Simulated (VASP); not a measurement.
# MgS (Imm2) in VASP: a series of runs

MgS is run at these levels: LDA; tasks: single point.

Program: VASP 6.6.1. These are calculated values, not measurements. Logs are shortened: lines on timing, memory, paths and dates and some standing lists are left out, and cuts for length are marked.

## Step 1: The cell of the first run

Symmetry: Imm2, No. 44, orthorhombic system. The conventional cell has a = 3.941 Å, b = 3.968 Å, c = 5.611 Å, α = 90.00°, β = 90.00°, γ = 90.00°. Mg (site symmetry mm2) has 4 S at 2.42 to 2.43 Å within 3.2 Å. S (site symmetry mm2) has 4 Mg at 2.42 to 2.43 Å within 3.2 Å.

## Step 2: Single point, LDA

Contents of INCAR:

```
SYSTEM = MgS
PREC     = Accurate       ! precision mode
ENCUT    = 600            ! plane-wave cutoff, eV
EDIFF    = 1E-6           ! SCF threshold, eV
ISMEAR   = 0              ! smearing method
SIGMA    = 0.1            ! smearing width, eV
LREAL    = .FALSE.        ! projectors in reciprocal space
LASPH    = .TRUE.         ! aspherical terms in the spheres
NELM     = 120            ! most SCF steps
ALGO     = Normal         ! electronic algorithm
ISIF     = 2              ! what is computed and relaxed
LWAVE    = .FALSE.        ! write WAVECAR
LCHARG   = .TRUE.         ! write CHGCAR
GGA      = CA             ! functional
LELF     = .TRUE.         ! ELF
LVHAR    = .TRUE.       
NBANDS   = 16             ! bands
GGA_COMPAT= .FALSE.
```

Contents of KPOINTS:

```
regular mesh
0
G
  4 4 4
  0 0 0
```

Contents of POSCAR:

```
MgS
1.0
    3.9678902614      0.0000000000      0.0000000000
    0.0000000000      5.6114442217      0.0000000000
    0.0000000000      0.0000000000      3.9405999642
Mg S
2 2
Direct
    0.0000000000      0.0000000000      0.0000000000
    0.5000000000      0.5000000000      0.5000000000
    0.0000000000      0.2500000000      0.5000000000
    0.5000000000      0.7500000000      0.0000000000
```

Potentials or basis: VASP PAW LDA potentials, release 64 (Mg, S).

Run with:

```console
cat potpaw_LDA.64/Mg/POTCAR potpaw_LDA.64/S/POTCAR > POTCAR
mpirun -np 1 vasp_std > vasp.out
```

OUTCAR:

```text
SYSTEM = MgS
   PREC = Accurate
   ENCUT = 600
   EDIFF = 1E-6
   ISMEAR = 0
   LREAL = .FALSE.
   LASPH = .TRUE.
   NELM = 120
   ISIF = 2
   GGA = CA

 ion  position               nearest neighbor table
   1  0.000  0.000  0.000-   3 2.42   3 2.42   4 2.43   4 2.43
   2  0.500  0.500  0.500-   4 2.42   4 2.42   3 2.43   3 2.43
   3  0.000  0.250  0.500-   1 2.42   1 2.42   2 2.43   2 2.43
   4  0.500  0.750  0.000-   2 2.42   2 2.42   1 2.43   1 2.43

  LATTYP: Found a simple orthorhombic cell.
 ALAT       =     3.9405999642
 B/A-ratio  =     1.0069254168
 C/A-ratio  =     1.4240075807

  Lattice vectors:

 A1 = (   0.0000000000,   0.0000000000,   3.9405999642)
 A2 = (   3.9678902614,   0.0000000000,   0.0000000000)
 A3 = (   0.0000000000,   5.6114442217,   0.0000000000)

Analysis of symmetry for initial positions (statically):
=====================================================================
 Subroutine PRICEL returns following result:

  LATTYP: Found a body centered orthorhombic cell.
 ALAT       =     3.9405999642
 B/A-ratio  =     1.0069254168
 C/A-ratio  =     1.4240075807

  Lattice vectors:

 A1 = (  -1.9839451307,  -2.8057221109,  -1.9702999821)
 A2 = (   1.9839451307,  -2.8057221108,   1.9702999821)
 A3 = (  -1.9839451307,   2.8057221108,   1.9702999821)

   2 primitive cells build up your supercell.

 Routine SETGRP: Setting up the symmetry group for a
 simple orthorhombic supercell.

 Subroutine GETGRP returns: Found  4 space group operations
 (whereof  4 operations were pure point group operations)
 out of a pool of  8 trial point group operations.

The static configuration has the point symmetry C_2v.

Analysis of symmetry for dynamics (positions and initial velocities):
=====================================================================
 Subroutine PRICEL returns following result:

  LATTYP: Found a body centered orthorhombic cell.
 ALAT       =     3.9405999642
 B/A-ratio  =     1.0069254168
 C/A-ratio  =     1.4240075807

  Lattice vectors:

 A1 = (  -1.9839451307,  -2.8057221109,  -1.9702999821)
 A2 = (   1.9839451307,  -2.8057221108,   1.9702999821)
 A3 = (  -1.9839451307,   2.8057221108,   1.9702999821)

   2 primitive cells build up your supercell.

 Routine SETGRP: Setting up the symmetry group for a
 simple orthorhombic supercell.

 Subroutine GETGRP returns: Found  4 space group operations
 (whereof  4 operations were pure point group operations)
 out of a pool of  8 trial point group operations.

The dynamic configuration has the point symmetry C_2v.

 Subroutine INISYM returns: Found  4 space group operations
 (whereof  4 operations are pure point group operations),
 and found     2 'primitive' translations

----------------------------------------------------------------------------------------

                                     Primitive cell

  volume of cell :      43.8699

  direct lattice vectors                    reciprocal lattice vectors
    -1.983945131 -2.805722111 -1.970299982    -0.252023099 -0.178207242  0.000000000
     1.983945131 -2.805722111  1.970299982     0.000000000 -0.178207242  0.253768464
    -1.983945131  2.805722111  1.970299982    -0.252023099  0.000000000  0.253768464

  length of vectors
     3.961085314  3.961085314  3.961085314     0.308663998  0.310090720  0.357650773

  position of ions in fractional coordinates (direct lattice)
     0.000000000  0.000000000  0.000000000
     0.750000000  0.250000000  0.500000000

  ion indices of the primitive-cell ions
   primitive index   ion index
                 1           1
                 2           3

----------------------------------------------------------------------------------------

 KPOINTS: regular mesh

Automatic generation of k-mesh.
 Grid dimensions read from file:
 generate k-points for:    4    4    4

 Generating k-lattice:

  Cartesian coordinates                     Fractional coordinates (reciprocal lattice)
     0.063005775  0.000000000  0.000000000     0.250000000  0.000000000  0.000000000
     0.000000000  0.044551811  0.000000000     0.000000000  0.250000000  0.000000000
     0.000000000  0.000000000  0.063442116     0.000000000  0.000000000  0.250000000

  Length of vectors
     0.063005775  0.044551811  0.063442116

  Shift w.r.t. Gamma in fractional coordinates (k-lattice)
     0.000000000  0.000000000  0.000000000

 Subroutine IBZKPT returns following result:
 ===========================================

 Found     27 irreducible k-points:

 Following reciprocal coordinates:
            Coordinates               Weight
  0.000000  0.000000  0.000000      1.000000
  0.250000  0.000000  0.000000      2.000000
  0.500000  0.000000  0.000000      1.000000
  0.000000  0.250000  0.000000      2.000000
  0.250000  0.250000  0.000000      4.000000
  0.500000  0.250000  0.000000      2.000000
[... 16 lines left out ...]
  0.250000  0.250000  0.500000      4.000000
  0.500000  0.250000  0.500000      2.000000
 [... further k-points ...]
   k-points           NKPTS =     27   k-points in BZ     NKDIM =     27   number of bands    NBANDS=     16
   number of dos      NEDOS =    301   number of ions     NIONS =      4
   total plane-waves  NPLWV =  49152
   dimension x,y,z NGX =    32 NGY =   48 NGZ =   32
   dimension x,y,z NGXF=    64 NGYF=   96 NGZF=   64
   ions per type =               2   2
   NGX,Y,Z   is equivalent  to a cutoff of  13.41, 14.22, 13.50 a.u.
   NGXF,Y,Z  is equivalent  to a cutoff of  26.81, 28.44, 27.00 a.u.
 SYSTEM =  MgS
   PREC   = accura    normal or accurate (medium, high low for compatibility)
   ISTART =      0    job   : 0-new  1-cont  2-samecut
   ICHARG =      2    charge: 1-file 2-atom 10-const
   ISPIN  =      1    spin polarized calculation?
   LNONCOLLINEAR =      F non collinear calculations
   LSORBIT =      F    spin-orbit coupling
   LASPH  =      T    aspherical Exc in radial PAW
   ENCUT  =  600.0 eV  44.10 Ry    6.64 a.u.   7.92 11.21  7.87*2*pi/ulx,y,z
   NELM   =    120;   NELMIN=  2; NELMDL= -5     # of ELM steps
   EDIFF  = 0.1E-05   stopping-criterion for ELM
   LREAL  =      F    real-space projection
   EDIFFG = 0.1E-04   stopping-criterion for IOM
   NSW    =      0    number of steps for IOM
   IBRION =     -1    ionic relax: 0-MD 1-quasi-New 2-CG
   NFREE  =      0    steps in history (QN), initial steepest desc. (CG)
   ISIF   =      2    stress and relaxation
   ISYM   =      2    0-nonsym 1-usesym 2-fastsym
   POTIM  = 0.5000    time-step for ionic-motion
   TEBEG  =    0.0;   TEEND  =   0.0 temperature during run
   PSTRESS=    0.0 pullay stress
   NELECT =      16.0000    total number of electrons
   NUPDOWN=      -1.0000    fix difference up-down
   EMIN   =  10.00;   EMAX   =-10.00  energy-range for DOS
   EFERMI =   0.00;   METHOD = LEGACY
   ISMEAR =     0;   SIGMA  =   0.10  broadening in eV -4-tet -1-fermi 0-gaus
   EFERMI_NEDOS =   21; number of points for ismear=-14 and -15
   IALGO  =     38    algorithm
   IMIX   =      4    mixing-type and parameters
     AMIX     =   0.40;   BMIX     =  1.00
     AMIX_MAG =   1.60;   BMIX_MAG =  1.00
  volume/ion in A,a.u.               =      21.93       148.02
  Fermi-wavevector in a.u.,A,eV,Ry     =   0.928359  1.754344 11.726186  0.861850
  Thomas-Fermi vector in A             =   2.054527
   LORBIT       =      0    0 simple, 1 ext, 2 COOP (PROOUT), +10 PAW based schemes
   GGA     = CA    functional components
   LHFCALC =     F    Hartree Fock is set to
   AEXX    =    0.0000 exact exchange contribution
   IVDW    =     0    specifies the selected vdW correction
   LEPSILON=     F    determine dielectric tensor
   LRPA    =     F    only Hartree local field effects (RPA)
 non-spin polarized calculation
 Gauss-broadening in eV      SIGMA  =   0.10
  energy-cutoff  :      600.00
  volume of cell :       87.74
 maximum number of plane-waves:      2950
 NGX is ok and might be reduce to    32

 number of electron      16.0000003 magnetization

 Free energy of the ion-electron system (eV)
  ---------------------------------------------------
  ext. energy  EPLUGINS =         0.00000000
  ---------------------------------------------------
  free energy    TOTEN  =       -18.77442550 eV

  energy without entropy =      -18.77442550  energy(sigma->0) =      -18.77442550

 E-fermi :   1.5667     XC(G=0):  -8.8891

 val. band max:        1.1303508683   @ k =   0.0000   0.0000   0.0000
 cond. band min:       4.4757714421   @ k =   0.0000   0.0000   0.0000
 fundamental gap:      3.3454205738
 Fermi energy:         1.5667068127

 k-point     1 :       0.0000    0.0000    0.0000
  band No.  band energies     occupation
      1     -10.2374      2.00000
      2      -9.2422      2.00000
      3      -1.8797      2.00000
      4       0.0033      2.00000
      5       0.0517      2.00000
      6       1.1069      2.00000
[... 8 lines left out ...]
     15      11.8935      0.00000
     16      11.9537      0.00000

 k-point     2 :       0.2500    0.0000    0.0000
  band No.  band energies     occupation
      1      -9.9969      2.00000
      2      -9.2580      2.00000
      3      -1.5288      2.00000
      4      -0.9071      2.00000
      5      -0.2714      2.00000
      6       0.2813      2.00000
[... 8 lines left out ...]
     15      10.5421      0.00000
     16      10.6815      0.00000

 k-point     3 :       0.5000    0.0000    0.0000
  band No.  band energies     occupation
      1      -9.5103      2.00000
      2      -9.5103      2.00000
      3      -1.4589      2.00000
      4      -1.4589      2.00000
      5      -0.3969      2.00000
      6      -0.3969      2.00000
[... 8 lines left out ...]
     15       9.7928      0.00000
     16       9.7928      0.00000

 k-point     4 :       0.0000    0.2500    0.0000
  band No.  band energies     occupation
      1     -10.1107      2.00000
      2      -9.4111      2.00000
      3      -1.5713      2.00000
      4       0.1385      2.00000
      5       0.1844      2.00000
      6       0.3820      2.00000
[... 8 lines left out ...]
     15      10.3842      0.00000
     16      11.0473      0.00000

 k-point     5 :       0.2500    0.2500    0.0000
  band No.  band energies     occupation
      1      -9.8956      2.00000
      2      -9.3733      2.00000
      3      -1.7068      2.00000
      4      -0.8639      2.00000
      5      -0.3031      2.00000
      6       0.3875      2.00000
[... 8 lines left out ...]
     15       9.5592      0.00000
     16      10.3946      0.00000

 k-point     6 :       0.5000    0.2500    0.0000
  band No.  band energies     occupation
      1      -9.4996      2.00000
      2      -9.4996      2.00000
      3      -1.9311      2.00000
      4      -1.9311      2.00000
      5       0.2630      2.00000
      6       0.2630      2.00000
[... 8 lines left out ...]
     15       9.8055      0.00000
     16       9.8055      0.00000
[... 267 lines left out ...]
 k-point    21 :       0.5000    0.0000    0.5000
  band No.  band energies     occupation
      1      -9.2359      2.00000
      2      -9.2359      2.00000
      3      -1.8624      2.00000
      4      -1.8624      2.00000
      5       0.0096      2.00000
      6       0.0096      2.00000
[... 8 lines left out ...]
     15      13.3529      0.00000
     16      13.3682      0.00000

 k-point    22 :       0.0000    0.2500    0.5000
  band No.  band energies     occupation
      1      -9.4866      2.00000
      2      -9.4866      2.00000
      3      -1.9302      2.00000
      4      -1.9302      2.00000
      5       0.2601      2.00000
      6       0.2601      2.00000
[... 8 lines left out ...]
     15       9.8128      0.00000
     16       9.8128      0.00000

 k-point    23 :       0.2500    0.2500    0.5000
  band No.  band energies     occupation
      1      -9.3635      2.00000
      2      -9.3635      2.00000
      3      -1.7010      2.00000
      4      -1.7010      2.00000
      5      -0.2929      2.00000
      6      -0.2929      2.00000
[... 8 lines left out ...]
     15      10.3337      0.00000
     16      10.3337      0.00000

 k-point    24 :       0.5000    0.2500    0.5000
  band No.  band energies     occupation
      1      -9.2308      2.00000
      2      -9.2308      2.00000
      3      -1.6737      2.00000
      4      -1.6737      2.00000
      5      -0.3440      2.00000
      6      -0.3440      2.00000
[... 8 lines left out ...]
     15      11.2218      0.00000
     16      11.2218      0.00000

 [... further k-points ...]
[... 5 lines left out ...]
  --------------------------------------------------------------------------------------
  -------------------------------------------------------------------------------------
  Total       -0.4117806     -0.3287212      0.0144094      0.0000000      0.0000000      0.0000000
  in kB       -7.5193422     -6.0026310      0.2631229      0.0000000      0.0000000      0.0000000
  external PRESSURE =      -4.4196168 kB  Pullay stress =       0.0000000 kB

 VOLUME and BASIS-vectors are now :
 -----------------------------------------------------------------------------
  energy-cutoff  :      600.00
  volume of cell :       87.74
      direct lattice vectors                 reciprocal lattice vectors
     3.967890261  0.000000000  0.000000000     0.252023099  0.000000000  0.000000000
     0.000000000  5.611444222  0.000000000     0.000000000  0.178207242  0.000000000
     0.000000000  0.000000000  3.940599964     0.000000000  0.000000000  0.253768464

 POSITION                                       TOTAL-FORCE (eV/Angst)
 -----------------------------------------------------------------------------------
      0.00000      0.00000      0.00000        -0.000000     -0.045714     -0.000000
      1.98395      2.80572      1.97030        -0.000000     -0.045714      0.000000
      0.00000      1.40286      1.97030        -0.000000      0.045714     -0.000000
      1.98395      4.20858      0.00000         0.000000      0.045714      0.000000
 -----------------------------------------------------------------------------------
    total drift:                                0.000000     -0.000066     -0.000000

  FREE ENERGIE OF THE ION-ELECTRON SYSTEM (eV)
  ---------------------------------------------------
  free  energy   TOTEN  =       -18.7744255018 eV

  energy  without entropy=      -18.7744255018  energy(sigma->0) =      -18.77442550
```

Wall time 24 s (1 thread of Intel Xeon 8481C, shared host); peak memory 0.2 GiB.

Results:

```
Free energy            : -18.7744 eV
Pressure               : -0.4 GPa
Largest force          : 0.046 eV/Å
Band gap on the k mesh : 3.35 eV
```

Forces on the atoms (eV/Å):
```
Mg   0.000 -0.046  0.000
Mg   0.000 -0.046  0.000
S    0.000  0.046  0.000
S    0.000  0.046  0.000
```

Stress tensor (GPa, compression positive):
```
-0.75  0.00  0.00
 0.00 -0.60  0.00
 0.00  0.00  0.03
```

A k mesh can miss the band edges.

## Step 3: Single point, LDA

Contents of INCAR:

```
SYSTEM = MgS
PREC     = Accurate       ! precision mode
ENCUT    = 600            ! plane-wave cutoff, eV
EDIFF    = 1E-6           ! SCF threshold, eV
ISMEAR   = 0              ! smearing method
SIGMA    = 0.02           ! smearing width, eV
LREAL    = .False.        ! projectors in reciprocal space
LASPH    = .True.         ! aspherical terms in the spheres
NELM     = 120            ! most SCF steps
ALGO     = Normal         ! electronic algorithm
ISIF     = 2              ! what is computed and relaxed
LWAVE    = .False.        ! write WAVECAR
LCHARG   = .False.        ! write CHGCAR
GGA      = CA             ! functional
NBANDS   = 16             ! bands
GGA_COMPAT= .False.
```

Contents of KPOINTS:

```
regular mesh
0
Gamma
  6 4 6
  0 0 0
```

Contents of POSCAR:

```
MgS
1.0
    3.9678902614      0.0000000000      0.0000000000
    0.0000000000      5.6114442217      0.0000000000
    0.0000000000      0.0000000000      3.9437250885
Mg S
2 2
Direct
    0.0000000000     -0.0005975961      0.0000000000
    0.5000000000      0.4994024039      0.5000000000
    0.0000000000      0.2505975961      0.5000000000
    0.5000000000      0.7505975961      0.0000000000
```

Potentials or basis: VASP PAW LDA potentials, release 64 (Mg, S).

Run with:

```console
cat potpaw_LDA.64/Mg/POTCAR potpaw_LDA.64/S/POTCAR > POTCAR
mpirun -np 1 vasp_std > vasp.out
```

It took 46 s on 1 thread of Intel Xeon 8481C, shared host; peak memory 0.22 GiB.

The run converged. Its results:

```
Free energy            : -18.7863 eV
Pressure               : -0.5 GPa
Band gap on the k mesh : 3.34 eV
```

Stress tensor (GPa, compression positive):
```
-0.68  0.00  0.00
 0.00 -0.58  0.00
 0.00  0.00 -0.33
```

Levels at points of the mesh, in eV from the valence-band top:
```tsv
k point	band 5	band 6	band 7	band 8	band 9	band 10	band 11	band 12
(0.00, 0.00, 0.00)	-1.08	-0.04	-0.03	0.00	3.34	3.61	5.47	7.79
(0.50, 0.00, 0.00)	-1.53	-1.53	-0.36	-0.36	6.25	6.25	6.75	6.75
(0.00, 0.50, 0.00)	-0.65	-0.65	-0.60	-0.60	5.01	5.01	6.38	6.38
(0.50, 0.50, 0.00)	-0.37	-0.37	-0.34	-0.34	4.98	4.98	7.47	7.47
(0.00, 0.00, 0.50)	-1.52	-1.52	-0.40	-0.40	6.21	6.21	6.74	6.74
(0.50, 0.00, 0.50)	-1.13	-1.13	-1.12	-1.12	3.60	3.60	5.44	5.44
(0.00, 0.50, 0.50)	-0.38	-0.38	-0.38	-0.38	4.95	4.95	7.47	7.47
(0.50, 0.50, 0.50)	-1.99	-1.99	-1.45	-1.45	5.33	5.33	7.92	7.92
```
